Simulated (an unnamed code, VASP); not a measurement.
CdF2: VASP beside the unnamed code

The input INCAR:

```
ALGO     = Normal         # electronic algorithm
EDIFF    = 1E-6           # SCF threshold, eV
ENCUT    = 600            # plane-wave cutoff, eV
GGA      = CA             # functional
GGA_COMPAT= False        
ISIF     = 2              # what is computed and relaxed
ISMEAR   = 0              # smearing method
LASPH    = True           # aspherical terms in the spheres
LCHARG   = False          # write CHGCAR
LREAL    = False          # projectors in reciprocal space
LWAVE    = False          # write WAVECAR
NBANDS   = 20             # bands
NELM     = 120            # most SCF steps
PREC     = Accurate       # precision mode
SIGMA    = 0.02           # smearing width, eV
```

Contents of KPOINTS:

```
k-points
0
Gamma
  8 8 8
```

POSCAR

```
CdF2
1.0
    0.0000000000      2.6489458812      2.6489458812
    2.6489458812      0.0000000000      2.6489458812
    2.6489458812      2.6489458812      0.0000000000
Cd F
1 2
Direct
    0.0000000000      0.0000000000      0.0000000000
    0.2500000000      0.2500000000      0.2500000000
    0.7500000000      0.7500000000      0.7500000000
```

Input for the unnamed code:

```yaml
crystal:
  lattice:
    - [0.0, 2.6489458812, 2.6489458812]
    - [2.6489458812, 0.0, 2.6489458812]
    - [2.6489458812, 2.6489458812, 0.0]
  atoms:
    - { symbol: Cd, position: [0.0, 0.0, 0.0] }
    - { symbol: F, position: [0.25, 0.25, 0.25] }
    - { symbol: F, position: [0.75, 0.75, 0.75] }
basis:
  ecutwfc: 420
kpoints:
  mp_grid: { grid: [8, 8, 8] }
  band_path:
    path:
      - [[0.0, 0.0, 0.0], [0.5, 0.0, 0.5], [0.625, 0.25, 0.625]]
      - [[0.375, 0.375, 0.75], [0.0, 0.0, 0.0], [0.5, 0.5, 0.5], [0.5, 0.25, 0.75], [0.5, 0.0, 0.5]]
    npoints: 10
hamiltonian:
  xc: lda
  pseudopotentials: { kind: paw, paw: { folder: soft_1 } }
scf:
  occupations: { method: gaussian, width: 0.02 }
  n_extra_bands: 7
output:
  forces: true
  stress: true
  eigenvalues: true
  write_density: true
  write_potential: true
  elf: true
  volumetric_format: npy
```

Alike in both runs: task single point; functional LDA; k mesh 8 × 8 × 8; occupations gaussian, width 0.02 eV; no spin polarisation.

|  | VASP | unnamed code |
| --- | --- | --- |
| version | VASP 6.6.1 | unnamed code |
| potentials or method | VASP PAW LDA potentials, release 64 (Cd, F) | scalar-relativistic, plane waves, PAW |
| plane-wave cutoff (eV) | 600 | 420 |
| valence electrons in the cell | 26 | 34 |

|  | VASP | unnamed code | unnamed code less VASP |
| --- | --- | --- | --- |
| gap on the k mesh at the Fermi level (eV) | 2.98 | 2.99 | +0.013 |
| least direct gap on the mesh (eV) | 3.39 | 3.39 | +0.007 |
| pressure (GPa) | 1.0 | 0.0 | -1.03 |

The unnamed code warns that its potentials were made for another functional, while VASP's fit it. LDA's correlation is that of Perdew and Zunger in VASP and of Perdew and Wang (1992) in the unnamed code. VASP's potentials hold 26 valence electrons a cell and the unnamed code's 34, so a difference there can come from the potentials and not from the codes.

Run times:

- unnamed code: 1.4 s of wall time on 4 threads of an Intel Xeon at 2.7 GHz, started by `dft run input.yaml --threads 4 --pin off --max-ram 12288MiB --backend cpu --events-out ev --progress --plain --runs-dir out`.

Each time is that of a single run on a host shared with other jobs, which can slow it. A time includes anything else that the run computed. The unnamed code was a development build. These times show the scale of the cost.
